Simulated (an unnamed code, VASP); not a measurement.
# One calculation of NbC, two programs

```
CELL_PARAMETERS angstrom
0.00000 2.23455 2.23455
2.23455 0.00000 2.23455
2.23455 2.23455 0.00000
ATOMIC_POSITIONS crystal
Nb 0.00000 0.00000 0.00000
C 0.50000 0.50000 0.50000
```

Alike in both runs: task single point; functional PBE; k mesh 10 × 10 × 10; occupations gaussian, width 0.03 eV; no spin polarisation.

```csv
,VASP,unnamed code
version,VASP 6.6.1,unnamed code
potentials or method,"VASP PAW PBE potentials, release 64 (Nb_sv, C), cutoff 600 eV","all-electron LAPW, scalar-relativistic"
```

The unnamed code gave:

```
gap on the k mesh at the Fermi level (eV) : none
pressure (GPa)                            : 3.1
```

Problem. Which values does VASP return?

Solution. gap on the k mesh at the Fermi level (eV): none; pressure (GPa): 2.5.

A gap of «none» marks a metal or a gap that the smearing closes. The unnamed code ran all-electron here, and VASP with PAW potentials.

How long it took:

|  | VASP | unnamed code |
| --- | --- | --- |
| wall time | not given | 5.8 s |
| run on | 1 core | 1 thread |
| processor | Intel Xeon 6975P-C (Granite Rapids) | Intel Xeon Platinum 8375C (Ice Lake) |
| launch command | `mpirun -np 1 vasp_std > vasp.out` | `dft run input.yaml --threads 1 --pin off --max-ram 3072MiB --backend cpu --events-out ev --progress --plain --runs-dir out` |

Each run was timed once on a host shared with other jobs, which can slow it. A time includes anything else that the run computed. The unnamed code was a development build.
